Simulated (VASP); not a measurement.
# BeSe2 (P-1) in VASP: single point with PBE

Aim: the single point of BeSe2 with PBE.

Everything below comes from runs of VASP 6.6.1. Logs are shortened: lines on timing, memory, paths and dates and some standing lists are left out, and cuts for length are marked.

## Step 1: The cell of the first run

The typed cell holds 3 atoms: a = 3.661 Å, b = 3.776 Å, c = 5.289 Å, α = 69.26°, β = 88.59°, γ = 59.17°.

The cell was generated, and may not be a known phase.

## Step 2: Single point, PBE

INCAR

```
SYSTEM = BeSe2
PREC = Accurate
ENCUT = 600
EDIFF = 1E-6
ISMEAR = 0
SIGMA = 0.2
LREAL = .False.
LASPH = .True.
NELM = 120
ALGO = Normal
ISIF = 2
LWAVE = .False.
LCHARG = .False.
GGA = PE
NBANDS = 14
GGA_COMPAT = .False.
```

KPOINTS

```
regular mesh
0
Gamma
  6 6 4
  0 0 0
```

POSCAR

```
BeSe2
1.0
    3.6558566415      0.0801990546     -0.1738747884
    1.8855721524      3.2473572245      0.3970285048
    0.3428538466      1.3547726830      5.1006655184
Be Se
1 2
Direct
    0.5000000000      0.5000000000      0.0000000000
    0.8919789408      0.6789426684      0.2436309298
    0.1080210592      0.3210573316      0.7563690702
```

Potentials or basis: VASP PAW PBE potentials, release 64 (Be, Se).

The run is started by

```
cat potpaw_PBE.64/Be/POTCAR potpaw_PBE.64/Se/POTCAR > POTCAR
mpirun -np 1 vasp_std > vasp.out
```

OUTCAR:

```text
SYSTEM = BeSe2
   PREC = Accurate
   ENCUT = 600
   EDIFF = 1E-6
   ISMEAR = 0
   LREAL = .False.
   LASPH = .True.
   NELM = 120
   ISIF = 2
   GGA = PE

 ion  position               nearest neighbor table
   1  0.500  0.500  0.000-   2 2.42   3 2.42   3 2.45   2 2.45   2 2.46   3 2.46
   2  0.892  0.679  0.244-   1 2.42   1 2.45   1 2.46   3 2.49
   3  0.108  0.321  0.756-   1 2.42   1 2.45   1 2.46   2 2.49

  LATTYP: Found a triclinic cell.
 ALAT       =     3.6608676722
 B/A-ratio  =     1.7366852364
 C/A-ratio  =     1.0314555020
 COS(alpha) =     0.0005734587
 COS(beta)  =     0.5125166832
 COS(gamma) =     0.5553928504

  Lattice vectors:

 A1 = (   3.6558566415,   0.0801990546,  -0.1738747884)
 A2 = (   3.3130027949,  -1.2745736284,  -5.2745403068)
 A3 = (   1.8855721524,   3.2473572245,   0.3970285048)

Analysis of symmetry for initial positions (statically):
=====================================================================
 Subroutine PRICEL returns:
 Original cell was already a primitive cell.

 Routine SETGRP: Setting up the symmetry group for a
 triclinic supercell.

 Subroutine GETGRP returns: Found  2 space group operations
 (whereof  2 operations were pure point group operations)
 out of a pool of  2 trial point group operations.

The static configuration has the point symmetry S_2 .

Analysis of symmetry for dynamics (positions and initial velocities):
=====================================================================
 Subroutine PRICEL returns:
 Original cell was already a primitive cell.

 Routine SETGRP: Setting up the symmetry group for a
 triclinic supercell.

 Subroutine GETGRP returns: Found  2 space group operations
 (whereof  2 operations were pure point group operations)
 out of a pool of  2 trial point group operations.

The dynamic configuration has the point symmetry S_2 .

 Subroutine INISYM returns: Found  2 space group operations
 (whereof  2 operations are pure point group operations),
 and found     1 'primitive' translations

----------------------------------------------------------------------------------------

                                     Primitive cell

  volume of cell :      57.5770

  direct lattice vectors                    reciprocal lattice vectors
     3.655856641  0.080199055 -0.173874788     0.278336663 -0.164675902  0.025029992
     1.885572152  3.247357224  0.397028505    -0.011195946  0.324902380 -0.085543797
     0.342853847  1.354772683  5.100665518     0.010359597 -0.030903515  0.203564693

  length of vectors
     3.660867672  3.776022103  5.288643164     0.324370083  0.336161638  0.206157543

  position of ions in fractional coordinates (direct lattice)
     0.500000000  0.500000000  0.000000000
     0.891978941  0.678942668  0.243630930
     0.108021059  0.321057332  0.756369070

  ion indices of the primitive-cell ions
   primitive index   ion index
                 1           1
                 2           2
                 3           3

----------------------------------------------------------------------------------------

 KPOINTS: regular mesh

Automatic generation of k-mesh.
 Grid dimensions read from file:
 generate k-points for:    6    6    4

 Generating k-lattice:

  Cartesian coordinates                     Fractional coordinates (reciprocal lattice)
     0.046389444 -0.027445984  0.004171665     0.166666667 -0.000000000  0.000000000
    -0.001865991  0.054150397 -0.014257299    -0.000000000  0.166666667  0.000000000
     0.002589899 -0.007725879  0.050891173     0.000000000  0.000000000  0.250000000

  Length of vectors
     0.054061681  0.056026940  0.051539386

  Shift w.r.t. Gamma in fractional coordinates (k-lattice)
     0.000000000  0.000000000  0.000000000

 Subroutine IBZKPT returns following result:
 ===========================================

 Found     76 irreducible k-points:

 Following reciprocal coordinates:
            Coordinates               Weight
  0.000000  0.000000  0.000000      1.000000
  0.166667  0.000000  0.000000      2.000000
  0.333333  0.000000  0.000000      2.000000
  0.500000  0.000000  0.000000      1.000000
  0.000000  0.166667 -0.000000      2.000000
  0.166667  0.166667 -0.000000      2.000000
[... 16 lines left out ...]
  0.333333 -0.000000  0.250000      2.000000
  0.500000  0.000000  0.250000      2.000000
 [... further k-points ...]
   k-points           NKPTS =     76   k-points in BZ     NKDIM =     76   number of bands    NBANDS=     14
   number of dos      NEDOS =    301   number of ions     NIONS =      3
   total plane-waves  NPLWV =  37800
   dimension x,y,z NGX =    30 NGY =   30 NGZ =   42
   dimension x,y,z NGXF=    60 NGYF=   60 NGZF=   84
   ions per type =               1   2
   NGX,Y,Z   is equivalent  to a cutoff of  13.62, 13.21, 13.20 a.u.
   NGXF,Y,Z  is equivalent  to a cutoff of  27.25, 26.42, 26.40 a.u.
 SYSTEM =  BeSe2
   PREC   = accura    normal or accurate (medium, high low for compatibility)
   ISTART =      0    job   : 0-new  1-cont  2-samecut
   ICHARG =      2    charge: 1-file 2-atom 10-const
   ISPIN  =      1    spin polarized calculation?
   LNONCOLLINEAR =      F non collinear calculations
   LSORBIT =      F    spin-orbit coupling
   LASPH  =      T    aspherical Exc in radial PAW
   ENCUT  =  600.0 eV  44.10 Ry    6.64 a.u.   7.31  7.54 10.56*2*pi/ulx,y,z
   NELM   =    120;   NELMIN=  2; NELMDL= -5     # of ELM steps
   EDIFF  = 0.1E-05   stopping-criterion for ELM
   LREAL  =      F    real-space projection
   EDIFFG = 0.1E-04   stopping-criterion for IOM
   NSW    =      0    number of steps for IOM
   IBRION =     -1    ionic relax: 0-MD 1-quasi-New 2-CG
   NFREE  =      0    steps in history (QN), initial steepest desc. (CG)
   ISIF   =      2    stress and relaxation
   ISYM   =      2    0-nonsym 1-usesym 2-fastsym
   POTIM  = 0.5000    time-step for ionic-motion
   TEBEG  =    0.0;   TEEND  =   0.0 temperature during run
   PSTRESS=    0.0 pullay stress
   NELECT =      14.0000    total number of electrons
   NUPDOWN=      -1.0000    fix difference up-down
   EMIN   =  10.00;   EMAX   =-10.00  energy-range for DOS
   EFERMI =   0.00;   METHOD = LEGACY
   ISMEAR =     0;   SIGMA  =   0.20  broadening in eV -4-tet -1-fermi 0-gaus
   EFERMI_NEDOS =   21; number of points for ismear=-14 and -15
   IALGO  =     38    algorithm
   IMIX   =      4    mixing-type and parameters
     AMIX     =   0.40;   BMIX     =  1.00
     AMIX_MAG =   1.60;   BMIX_MAG =  1.00
  volume/ion in A,a.u.               =      19.19       129.52
  Fermi-wavevector in a.u.,A,eV,Ry     =   1.021804  1.930930 14.205627  1.044084
  Thomas-Fermi vector in A             =   2.155449
   LORBIT       =      0    0 simple, 1 ext, 2 COOP (PROOUT), +10 PAW based schemes
   GGA     = PE    functional components
   LHFCALC =     F    Hartree Fock is set to
   AEXX    =    0.0000 exact exchange contribution
   IVDW    =     0    specifies the selected vdW correction
   LEPSILON=     F    determine dielectric tensor
   LRPA    =     F    only Hartree local field effects (RPA)
 non-spin polarized calculation
 Gauss-broadening in eV      SIGMA  =   0.20
  energy-cutoff  :      600.00
  volume of cell :       57.58
 maximum number of plane-waves:      1937
 NGX is ok and might be reduce to    30

 number of electron      13.9999999 magnetization

 Free energy of the ion-electron system (eV)
  ---------------------------------------------------
  ext. energy  EPLUGINS =         0.00000000
  ---------------------------------------------------
  free energy    TOTEN  =       -11.34946101 eV

  energy without entropy =      -11.33188490  energy(sigma->0) =      -11.34067296

 E-fermi :   4.2904     XC(G=0):  -9.5574

 val. band max:        4.2436378798   @ k =   0.5000   0.0000   0.5000
 cond. band min:       4.3054746422   @ k =   0.1667   0.1667   0.5000
 fundamental gap:      0.0618367625
 Fermi energy:         4.2903560593

 k-point     1 :       0.0000    0.0000    0.0000
  band No.  band energies     occupation
      1     -11.1288      2.00000
      2      -7.4452      2.00000
      3      -2.5620      2.00000
      4       2.4629      2.00000
      5       2.9063      2.00000
      6       3.5054      2.00000
      7       3.5874      2.00000
      8       6.6785      0.00000
      9       7.6845      0.00000
     10       8.4404      0.00000
     11       8.5292      0.00000
     12       9.1412      0.00000
     13      12.2202      0.00000
     14      13.0352      0.00000

 k-point     2 :       0.1667    0.0000    0.0000
  band No.  band energies     occupation
      1     -10.8799      2.00000
      2      -7.4293      2.00000
      3      -2.2935      2.00000
      4       1.1885      2.00000
      5       1.9782      2.00000
      6       2.6850      2.00000
      7       3.2963      2.00000
      8       7.0549      0.00000
      9       7.7709      0.00000
     10       8.6027      0.00000
     11       9.3785      0.00000
     12      10.0331      0.00000
     13      12.5019      0.00000
     14      13.2424      0.00000

 k-point     3 :       0.3333    0.0000    0.0000
  band No.  band energies     occupation
      1     -10.2594      2.00000
      2      -7.4866      2.00000
      3      -1.7955      2.00000
      4      -0.8101      2.00000
      5       1.2883      2.00000
      6       1.6800      2.00000
      7       2.7552      2.00000
      8       5.8984      0.00000
      9       6.8411      0.00000
     10       8.5697      0.00000
     11      11.3481      0.00000
     12      12.0460      0.00000
     13      13.4158      0.00000
     14      14.0300      0.00000
[... 324 lines left out ...]
 k-point    23 :       0.3333   -0.0000    0.2500
  band No.  band energies     occupation
      1      -9.7753      2.00000
      2      -8.4594      2.00000
      3      -1.3913      2.00000
      4       0.2296      2.00000
      5       1.0239      2.00000
      6       1.6371      2.00000
      7       3.1865      2.00000
      8       4.7755      0.00060
      9       7.0561      0.00000
     10       9.1812      0.00000
     11      10.2278      0.00000
     12      11.4031      0.00000
     13      13.1927      0.00000
     14      13.9818      0.00000

 k-point    24 :       0.5000    0.0000    0.2500
  band No.  band energies     occupation
      1      -9.6944      2.00000
      2      -7.8644      2.00000
      3      -2.2632      2.00000
      4      -0.1962      2.00000
      5       0.5420      2.00000
      6       0.6890      2.00000
      7       3.3921      2.00000
      8       5.2868      0.00000
      9       6.9828      0.00000
     10       8.9919      0.00000
     11      10.3718      0.00000
     12      10.9023      0.00000
     13      14.5199      0.00000
     14      15.3423      0.00000

 [... further k-points ...]

------------------------ aborting loop because EDIFF is reached ----------------------------------------

  FORCE on cell =-STRESS in cart. coord.  units (eV):
  Direction    XX          YY          ZZ          XY          YZ          ZX
  --------------------------------------------------------------------------------------
  -------------------------------------------------------------------------------------
  Total        0.1460830     -0.0850718      0.1527893      0.0341628      0.0831769     -0.0524170
  in kB        4.0650038     -2.3672651      4.2516193      0.9506383      2.3145369     -1.4585920
  external PRESSURE =       1.9831193 kB  Pullay stress =       0.0000000 kB

 VOLUME and BASIS-vectors are now :
 -----------------------------------------------------------------------------
  energy-cutoff  :      600.00
  volume of cell :       57.58
      direct lattice vectors                 reciprocal lattice vectors
     3.655856641  0.080199055 -0.173874788     0.278336663 -0.164675902  0.025029992
     1.885572152  3.247357224  0.397028505    -0.011195946  0.324902380 -0.085543797
     0.342853847  1.354772683  5.100665518     0.010359597 -0.030903515  0.203564693

 POSITION                                       TOTAL-FORCE (eV/Angst)
 -----------------------------------------------------------------------------------
      2.77071      1.66378      0.11158         0.000000      0.000000      0.000000
      4.62467      2.60637      1.35715        -0.005834      0.022192      0.024963
      1.25961      2.07596      3.96667         0.005834     -0.022192     -0.024963
 -----------------------------------------------------------------------------------
    total drift:                               -0.000000      0.000000      0.000000

  FREE ENERGIE OF THE ION-ELECTRON SYSTEM (eV)
  ---------------------------------------------------
  free  energy   TOTEN  =       -11.3494610148 eV

  energy  without entropy=      -11.3318848976  energy(sigma->0) =      -11.34067296
```

Run time: 61 s. Hardware: 1 thread of Intel Xeon (Emerald Rapids), shared host; peak memory 0.22 GiB.

Results:

| Quantity | Value |
| --- | --- |
| Free energy | -11.3495 eV |
| Pressure | 0.2 GPa |
| Largest force | 0.034 eV/Å |
| Band gap on the k mesh | zero (bands 7 and 8 overlap by 0.37 eV) |

Forces in eV/Å, atoms in the order of the input:
```
Be   0.000  0.000  0.000
Se  -0.006  0.022  0.025
Se   0.006 -0.022 -0.025
```

Stress tensor (GPa, compression positive):
```
 0.41  0.10 -0.15
 0.10 -0.24  0.23
-0.15  0.23  0.43
```

Caveat: semilocal functionals underestimate gaps, and a narrow one can read as zero.

The gap in the log of VASP goes by the Fermi energy; the results here count the filled bands.